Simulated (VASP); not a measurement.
Write the native input for VASP 6.6.1 that does the following.

- Task: single point
- Functional: r2SCAN
- Potentials or basis: VASP PAW PBE potentials, release 64 (Ni)
- Cutoff: 520 eV
- k mesh: 14 × 14 × 14
- Occupations: fermi-dirac, width 0.05 eV
- Spin: no spin polarisation
- Dipole correction: no
- Further INCAR settings: ALGO = Normal; EDIFF = 1e-07; NBANDS = 11

The system is Ni.

```
Ni
1.0
     0.00000    1.76795    1.76795
     1.76795    0.00000    1.76795
     1.76795    1.76795    0.00000
Ni
1
Direct
  0.00000 0.00000 0.00000
```

These files were run (other wordings do the same):

POSCAR

```
Ni
1.0
    0.0000000000      1.7679500000      1.7679500000
    1.7679500000      0.0000000000      1.7679500000
    1.7679500000      1.7679500000      0.0000000000
Ni
1
Direct
    0.0000000000      0.0000000000      0.0000000000
```

INCAR.step1

```
SYSTEM = Ni
PREC = Accurate ; ENCUT = 520
ISMEAR = -1 ; SIGMA = 0.05
LREAL = .FALSE. ; LASPH = .TRUE.
NELM = 80 ; NBANDS = 11
GGA = PE ; ALGO = Normal
EDIFF = 1E-4 ; LWAVE = .TRUE.
LCHARG = .FALSE.
```

INCAR.step2

```
SYSTEM = Ni
PREC = Accurate ; ENCUT = 520
EDIFF = 1E-7 ; ISMEAR = -1
SIGMA = 0.05 ; LREAL = .FALSE.
LASPH = .TRUE. ; NELM = 80
ALGO = Normal ; ISIF = 2
LWAVE = .FALSE. ; LCHARG = .TRUE.
METAGGA = R2SCAN ; LMIXTAU = .TRUE.
LELF = .TRUE. ; LVHAR = .TRUE.
NBANDS = 11 ; ISTART = 1
```

KPOINTS

```
Automatic mesh
0
G
  14 14 14
  0 0 0
```

Potentials or basis: VASP PAW PBE potentials, release 64 (Ni).

The run is started by

```sh
$ cat potpaw_PBE.64/Ni/POTCAR > POTCAR
$ cp INCAR.step1 INCAR
$ mpirun -np 1 vasp_std > vasp.out
$ cp INCAR.step2 INCAR
$ mpirun -np 1 vasp_std > vasp.out
```

It gave:

The pressure is -11.6 GPa and the band gap on the k mesh is zero (band 5 reaches 8.92 eV, above the bottom of band 6 at 7.88 eV).

Caveat: the PAW data sets were made with another functional, which shifts forces and pressure a little; the run has no spin polarisation.

It took 56 s on 1 thread of AMD EPYC 7R13 Processor (Zen 3), with other jobs on the host, peak memory 0.1 GiB.
